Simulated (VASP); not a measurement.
# Si3B4 (P6_3/m) in VASP: single point with PBE

Aim: the single point of Si3B4 with PBE.

All numbers are computed with VASP 6.6.1; they aren't measurements. Logs are shortened: lines on timing, memory, paths and dates and some standing lists are left out, and cuts for length are marked.

### 1 The cell of the first run

The structure is hexagonal, space group P6_3/m (No. 176). The conventional cell has a = 7.819 Å, b = 7.819 Å, c = 3.411 Å, α = 90.00°, β = 90.00°, γ = 120.00°. Si (site symmetry m) has 5 B at 1.97 to 2.27 Å within 2.6 Å. B (site symmetry m) has 1 B at 1.77 Å and 4 Si at 1.97 to 2.17 Å within 2.4 Å. Within 2.4 Å of B (site symmetry -6) lie 3 B at 1.77 Å and 3 Si at 2.27 Å.

### 2 Single point, PBE

Contents of INCAR:

```
PREC = Accurate
ENCUT = 520
EDIFF = 1E-6
ISMEAR = 0
SIGMA = 0.1
LREAL = F
LASPH = T
NELM = 100
ALGO = Normal
ISIF = 2
LWAVE = F
LCHARG = F
GGA = PE
NBANDS = 37
```

Contents of KPOINTS:

```
Automatic mesh
0
Gamma
  6 6 10
```

Contents of POSCAR:

```
Si3B4
1.0
    7.8185759075      0.0000000000      0.0000000000
   -3.9092879538      6.7710853573      0.0000000000
    0.0000000000      0.0000000000      3.4107794890
Si B
6 8
Direct
    0.6531945435      0.6173345584      0.7500000000
    0.9641400149      0.3468054565      0.7500000000
    0.6173345584      0.9641400149      0.2500000000
    0.3468054565      0.3826654416      0.2500000000
    0.0358599851      0.6531945435      0.2500000000
    0.3826654416      0.0358599851      0.7500000000
    0.5717071036      0.6926577857      0.2500000000
    0.1209506821      0.4282928964      0.2500000000
    0.6926577857      0.1209506821      0.7500000000
    0.4282928964      0.3073422143      0.7500000000
    0.8790493179      0.5717071036      0.7500000000
    0.3073422143      0.8790493179      0.2500000000
    0.3333333333      0.6666666667      0.2500000000
    0.6666666667      0.3333333333      0.7500000000
```

Potentials or basis: VASP PAW PBE potentials, release 64 (Si, B).

Started as:

```
cat potpaw_PBE.64/Si/POTCAR potpaw_PBE.64/B/POTCAR > POTCAR
mpirun -np 1 vasp_std > vasp.out
```

OUTCAR:

```text
PREC = Accurate
   ENCUT = 520
   EDIFF = 1E-6
   ISMEAR = 0
   LREAL = F
   LASPH = T
   NELM = 100
   ISIF = 2
   GGA = PE

 ion  position               nearest neighbor table
   1  0.653  0.617  0.750-  11 1.97   7 2.01   7 2.01  10 2.17  14 2.27   4 2.76   4 2.76
   2  0.964  0.347  0.750-   9 1.97   8 2.01   8 2.01  11 2.17  14 2.27   5 2.76   5 2.76
   3  0.617  0.964  0.250-   7 1.97   9 2.01   9 2.01  12 2.17  13 2.27   6 2.76   6 2.76
   4  0.347  0.383  0.250-   8 1.97  10 2.01  10 2.01   7 2.17  13 2.27   1 2.76   1 2.76
   5  0.036  0.653  0.250-  12 1.97  11 2.01  11 2.01   8 2.17  13 2.27   2 2.76   2 2.76
   6  0.383  0.036  0.750-  10 1.97  12 2.01  12 2.01   9 2.17  14 2.27   3 2.76   3 2.76
   7  0.572  0.693  0.250-  13 1.77   3 1.97   1 2.01   1 2.01   4 2.17
   8  0.121  0.428  0.250-  13 1.77   4 1.97   2 2.01   2 2.01   5 2.17
   9  0.693  0.121  0.750-  14 1.77   2 1.97   3 2.01   3 2.01   6 2.17
  10  0.428  0.307  0.750-  14 1.77   6 1.97   4 2.01   4 2.01   1 2.17
  11  0.879  0.572  0.750-  14 1.77   1 1.97   5 2.01   5 2.01   2 2.17
  12  0.307  0.879  0.250-  13 1.77   5 1.97   6 2.01   6 2.01   3 2.17
  13  0.333  0.667  0.250-  12 1.77   8 1.77   7 1.77   5 2.27   3 2.27   4 2.27
  14  0.667  0.333  0.750-   9 1.77  11 1.77  10 1.77   2 2.27   6 2.27   1 2.27

  LATTYP: Found a hexagonal cell.
 ALAT       =     7.8185759075
 C/A-ratio  =     0.4362405033

  Lattice vectors:

 A1 = (   7.8185759075,   0.0000000000,   0.0000000000)
 A2 = (  -3.9092879538,   6.7710853573,   0.0000000000)
 A3 = (   0.0000000000,   0.0000000000,   3.4107794890)

Analysis of symmetry for initial positions (statically):
=====================================================================
 Subroutine PRICEL returns:
 Original cell was already a primitive cell.

 Routine SETGRP: Setting up the symmetry group for a
 hexagonal supercell.

 Subroutine GETGRP returns: Found 12 space group operations
 (whereof  6 operations were pure point group operations)
 out of a pool of 24 trial point group operations.

The static configuration has the point symmetry S_6 .
 The point group associated with its full space group is C_6h.

Analysis of symmetry for dynamics (positions and initial velocities):
=====================================================================
 Subroutine PRICEL returns:
 Original cell was already a primitive cell.

 Routine SETGRP: Setting up the symmetry group for a
 hexagonal supercell.

 Subroutine GETGRP returns: Found 12 space group operations
 (whereof  6 operations were pure point group operations)
 out of a pool of 24 trial point group operations.

The dynamic configuration has the point symmetry S_6 .
 The point group associated with its full space group is C_6h.

 Subroutine INISYM returns: Found 12 space group operations
 (whereof  6 operations are pure point group operations),
 and found     1 'primitive' translations

----------------------------------------------------------------------------------------

                                     Primitive cell

  volume of cell :     180.5675

  direct lattice vectors                    reciprocal lattice vectors
     7.818575907  0.000000000  0.000000000     0.127900530  0.073843405  0.000000000
    -3.909287954  6.771085357  0.000000000     0.000000000  0.147686810  0.000000000
     0.000000000  0.000000000  3.410779489     0.000000000  0.000000000  0.293188112

  length of vectors
     7.818575907  7.818575908  3.410779489     0.147686810  0.147686810  0.293188112

  position of ions in fractional coordinates (direct lattice)
     0.653194543  0.617334558  0.750000000
     0.964140015  0.346805457  0.750000000
     0.617334558  0.964140015  0.250000000
     0.346805457  0.382665442  0.250000000
     0.035859985  0.653194543  0.250000000
     0.382665442  0.035859985  0.750000000
     0.571707104  0.692657786  0.250000000
     0.120950682  0.428292896  0.250000000
     0.692657786  0.120950682  0.750000000
     0.428292896  0.307342214  0.750000000
     0.879049318  0.571707104  0.750000000
     0.307342214  0.879049318  0.250000000
     0.333333333  0.666666667  0.250000000
     0.666666667  0.333333333  0.750000000

  ion indices of the primitive-cell ions
   primitive index   ion index
                 1           1
                 2           2
                 3           3
                 4           4
                 5           5
                 6           6
                 7           7
                 8           8
                 9           9
                10          10
                11          11
                12          12
                13          13
                14          14

----------------------------------------------------------------------------------------

 KPOINTS: Automatic mesh

Automatic generation of k-mesh.
 Grid dimensions read from file:
 generate k-points for:    6    6   10

 Generating k-lattice:

  Cartesian coordinates                     Fractional coordinates (reciprocal lattice)
     0.021316755  0.012307234  0.000000000     0.166666667 -0.000000000  0.000000000
     0.000000000  0.024614468  0.000000000     0.000000000  0.166666667  0.000000000
     0.000000000  0.000000000  0.029318811     0.000000000  0.000000000  0.100000000

  Length of vectors
     0.024614468  0.024614468  0.029318811

  Shift w.r.t. Gamma in fractional coordinates (k-lattice)
     0.000000000  0.000000000  0.000000000

 Subroutine IBZKPT returns following result:
 ===========================================

 Found     48 irreducible k-points:

 Following reciprocal coordinates:
            Coordinates               Weight
  0.000000  0.000000  0.000000      1.000000
  0.166667  0.000000  0.000000      6.000000
  0.333333 -0.000000  0.000000      6.000000
  0.500000  0.000000  0.000000      3.000000
  0.166667  0.166667  0.000000      6.000000
  0.333333  0.166667  0.000000      6.000000
[... 16 lines left out ...]
 -0.333333  0.500000 -0.200000     12.000000
  0.333333  0.333333  0.200000      4.000000
 [... further k-points ...]
   k-points           NKPTS =     48   k-points in BZ     NKDIM =     48   number of bands    NBANDS=     37
   number of dos      NEDOS =    301   number of ions     NIONS =     14
   total plane-waves  NPLWV = 100800
   dimension x,y,z NGX =    60 NGY =   60 NGZ =   28
   dimension x,y,z NGXF=   120 NGYF=  120 NGZF=   56
   ions per type =               6   8
   NGX,Y,Z   is equivalent  to a cutoff of  12.76, 12.76, 13.65 a.u.
   NGXF,Y,Z  is equivalent  to a cutoff of  25.52, 25.52, 27.30 a.u.
 SYSTEM =  unknown system
   PREC   = accura    normal or accurate (medium, high low for compatibility)
   ISTART =      0    job   : 0-new  1-cont  2-samecut
   ICHARG =      2    charge: 1-file 2-atom 10-const
   ISPIN  =      1    spin polarized calculation?
   LNONCOLLINEAR =      F non collinear calculations
   LSORBIT =      F    spin-orbit coupling
   LASPH  =      T    aspherical Exc in radial PAW
   ENCUT  =  520.0 eV  38.22 Ry    6.18 a.u.  14.54 14.54  6.34*2*pi/ulx,y,z
   NELM   =    100;   NELMIN=  2; NELMDL= -5     # of ELM steps
   EDIFF  = 0.1E-05   stopping-criterion for ELM
   LREAL  =      F    real-space projection
   EDIFFG = 0.1E-04   stopping-criterion for IOM
   NSW    =      0    number of steps for IOM
   IBRION =     -1    ionic relax: 0-MD 1-quasi-New 2-CG
   NFREE  =      0    steps in history (QN), initial steepest desc. (CG)
   ISIF   =      2    stress and relaxation
   ISYM   =      2    0-nonsym 1-usesym 2-fastsym
   POTIM  = 0.5000    time-step for ionic-motion
   TEBEG  =    0.0;   TEEND  =   0.0 temperature during run
   PSTRESS=    0.0 pullay stress
   NELECT =      48.0000    total number of electrons
   NUPDOWN=      -1.0000    fix difference up-down
   EMIN   =  10.00;   EMAX   =-10.00  energy-range for DOS
   EFERMI =   0.00;   METHOD = LEGACY
   ISMEAR =     0;   SIGMA  =   0.10  broadening in eV -4-tet -1-fermi 0-gaus
   EFERMI_NEDOS =   21; number of points for ismear=-14 and -15
   IALGO  =     38    algorithm
   IMIX   =      4    mixing-type and parameters
     AMIX     =   0.40;   BMIX     =  1.00
     AMIX_MAG =   1.60;   BMIX_MAG =  1.00
  volume/ion in A,a.u.               =      12.90        87.04
  Fermi-wavevector in a.u.,A,eV,Ry     =   1.052629  1.989181 15.075637  1.108028
  Thomas-Fermi vector in A             =   2.187719
   LORBIT       =      0    0 simple, 1 ext, 2 COOP (PROOUT), +10 PAW based schemes
   GGA     = PE    functional components
   LHFCALC =     F    Hartree Fock is set to
   AEXX    =    0.0000 exact exchange contribution
   IVDW    =     0    specifies the selected vdW correction
   LEPSILON=     F    determine dielectric tensor
   LRPA    =     F    only Hartree local field effects (RPA)
 non-spin polarized calculation
 Gauss-broadening in eV      SIGMA  =   0.10
  energy-cutoff  :      520.00
  volume of cell :      180.57
 maximum number of plane-waves:      4920
 NGX is ok and might be reduce to    60

 number of electron      47.9999999 magnetization

 Free energy of the ion-electron system (eV)
  ---------------------------------------------------
  ext. energy  EPLUGINS =         0.00000000
  ---------------------------------------------------
  free energy    TOTEN  =       -81.90396842 eV

  energy without entropy =      -81.88057827  energy(sigma->0) =      -81.89227334

 E-fermi :   5.6330     XC(G=0):  -9.8681

 val. band max:        5.6305923170   @ k =   0.1667   0.1667   0.1000
 cond. band min:       5.6386275014   @ k =   0.3333  -0.0000   0.4000
 fundamental gap:      0.0080351845
 Fermi energy:         5.6329916867

 k-point     1 :       0.0000    0.0000    0.0000
  band No.  band energies     occupation
      1      -8.3442      2.00000
      2      -6.3896      2.00000
      3      -6.3896      2.00000
      4      -5.7320      2.00000
      5      -4.4723      2.00000
      6      -4.4723      2.00000
[... 28 lines left out ...]
     35      10.3749      0.00000
     36      10.8552      0.00000

 k-point     2 :       0.1667    0.0000    0.0000
  band No.  band energies     occupation
      1      -8.2845      2.00000
      2      -6.7584      2.00000
      3      -6.4311      2.00000
      4      -5.3615      2.00000
      5      -4.3944      2.00000
      6      -4.2943      2.00000
[... 28 lines left out ...]
     35      10.5740      0.00000
     36      10.6540      0.00000

 k-point     3 :       0.3333   -0.0000    0.0000
  band No.  band energies     occupation
      1      -8.1172      2.00000
      2      -7.2412      2.00000
      3      -6.5042      2.00000
      4      -5.0272      2.00000
      5      -3.9930      2.00000
      6      -3.8210      2.00000
[... 28 lines left out ...]
     35      10.8064      0.00000
     36      10.9599      0.00000
[... 742 lines left out ...]
 k-point    23 :      -0.3333    0.5000   -0.2000
  band No.  band energies     occupation
      1      -7.5798      2.00000
      2      -7.1067      2.00000
      3      -6.1575      2.00000
      4      -4.5190      2.00000
      5      -3.7537      2.00000
      6      -2.9342      2.00000
[... 28 lines left out ...]
     35      10.5179      0.00000
     36      10.8985      0.00000

 k-point    24 :       0.3333    0.3333    0.2000
  band No.  band energies     occupation
      1      -7.3616      2.00000
      2      -7.3616      2.00000
      3      -6.2127      2.00000
      4      -4.0630      2.00000
      5      -4.0630      2.00000
      6      -3.0285      2.00000
[... 28 lines left out ...]
     35      10.4749      0.00000
     36      10.8924      0.00000

 [... further k-points ...]

 [bands above 36 left out]

------------------------ aborting loop because EDIFF is reached ----------------------------------------

  FORCE on cell =-STRESS in cart. coord.  units (eV):
  Direction    XX          YY          ZZ          XY          YZ          ZX
  --------------------------------------------------------------------------------------
  -------------------------------------------------------------------------------------
  Total       -0.0739691     -0.0739691     -0.0814396      0.0000005     -0.0000000      0.0000000
  in kB       -0.6563285     -0.6563285     -0.7226142      0.0000044     -0.0000000      0.0000000
  external PRESSURE =      -0.6784237 kB  Pullay stress =       0.0000000 kB

 VOLUME and BASIS-vectors are now :
 -----------------------------------------------------------------------------
  energy-cutoff  :      520.00
  volume of cell :      180.57
      direct lattice vectors                 reciprocal lattice vectors
     7.818575907  0.000000000  0.000000000     0.127900530  0.073843405  0.000000000
    -3.909287954  6.771085357  0.000000000     0.000000000  0.147686810  0.000000000
     0.000000000  0.000000000  3.410779489     0.000000000  0.000000000  0.293188112

 POSITION                                       TOTAL-FORCE (eV/Angst)
 -----------------------------------------------------------------------------------
      2.69371      4.18002      2.55808         0.000866     -0.010253      0.000000
      6.18244      2.34825      2.55808        -0.009312      0.004376      0.000000
      1.05758      6.52827      0.85269        -0.008446     -0.005876     -0.000000
      1.21558      2.59106      0.85269        -0.000866      0.010253     -0.000000
     -2.27315      4.42284      0.85269         0.009312     -0.004376      0.000000
      2.85171      0.24281      2.55808         0.008446      0.005876      0.000000
      1.76214      4.69004      0.85269         0.008837      0.000952      0.000000
     -0.72866      2.90001      0.85269        -0.003594     -0.008129     -0.000000
      4.94277      0.81897      2.55808         0.005243     -0.007177      0.000000
      2.14715      2.08104      2.55808        -0.008837     -0.000952     -0.000000
      4.63795      3.87108      2.55808         0.003594      0.008129      0.000000
     -1.03348      5.95212      0.85269        -0.005243      0.007177      0.000000
     -0.00000      4.51406      0.85269         0.000000      0.000000     -0.000000
      3.90929      2.25703      2.55808         0.000000     -0.000000     -0.000000
 -----------------------------------------------------------------------------------
    total drift:                                0.000000     -0.000000      0.000000

  FREE ENERGIE OF THE ION-ELECTRON SYSTEM (eV)
  ---------------------------------------------------
  free  energy   TOTEN  =       -81.9039684159 eV

  energy  without entropy=      -81.8805782692  energy(sigma->0) =      -81.89227334
```

Run time: 4.1 min. Hardware: 1 thread of Intel Xeon Platinum 8488C (Sapphire Rapids), shared host; peak memory 0.44 GiB.

What came out:

| Property | Result |
| --- | --- |
| Free energy | -81.9040 eV |
| Pressure | -0.1 GPa |
| Largest force | 0.010 eV/Å |
| Band gap on the k mesh | zero (bands 24 and 25 overlap by 0.62 eV) |

Forces in eV/Å, atoms in the order of the input:
```
Si   0.001 -0.010  0.000
Si  -0.009  0.004  0.000
Si  -0.008 -0.006  0.000
Si  -0.001  0.010  0.000
Si   0.009 -0.004  0.000
Si   0.008  0.006  0.000
B    0.009  0.001  0.000
B   -0.004 -0.008  0.000
B    0.005 -0.007  0.000
B   -0.009 -0.001  0.000
B    0.004  0.008  0.000
B   -0.005  0.007  0.000
B    0.000  0.000  0.000
B    0.000  0.000  0.000
```
